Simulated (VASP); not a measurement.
Input of a VASP 6.6.1 run:

Contents of INCAR:

```
  PREC = Accurate
  ENCUT = 500
  EDIFF = 1E-6
  ISMEAR = -1
  SIGMA = 0.1
  LREAL = F
  LASPH = T
  NELM = 120
  ALGO = Normal
  ISIF = 2
  LWAVE = F
  LCHARG = T
  GGA = CA
  LELF = T
  LVHAR = T
  NBANDS = 28
  GGA_COMPAT = F
```

KPOINTS

```
Automatic mesh
0
Gamma
  7 7 7
```

POSCAR

```
Sr3Ca
1.0
    5.6895428555      0.0000000000      0.0000000000
    0.0000000000      5.6895428555      0.0000000000
    0.0000000000      0.0000000000      5.6895428555
Ca Sr
1 3
Direct
    0.0000000000      0.0000000000      0.0000000000
    0.0000000000      0.5000000000      0.5000000000
    0.5000000000      0.0000000000      0.5000000000
    0.5000000000      0.5000000000      0.0000000000
```

Potentials or basis: VASP PAW LDA potentials, release 64 (Ca_sv, Sr_sv).

Run with:

```console
$ cat potpaw_LDA.64/Ca_sv/POTCAR potpaw_LDA.64/Sr_sv/POTCAR > POTCAR
$ mpirun -np 1 vasp_std > vasp.out
```

Problem. Estimate the pressure.

Solution. 0.0 GPa.

Problem. What does it give for the band gap on the k mesh?

Solution. Zero (filled and empty bands touch).

Run time: the LDA single point behind this (4 atoms in its input) took 96 s of wall time on one MPI rank of Intel Xeon (Emerald Rapids). The host was shared with other jobs, which can slow a run.
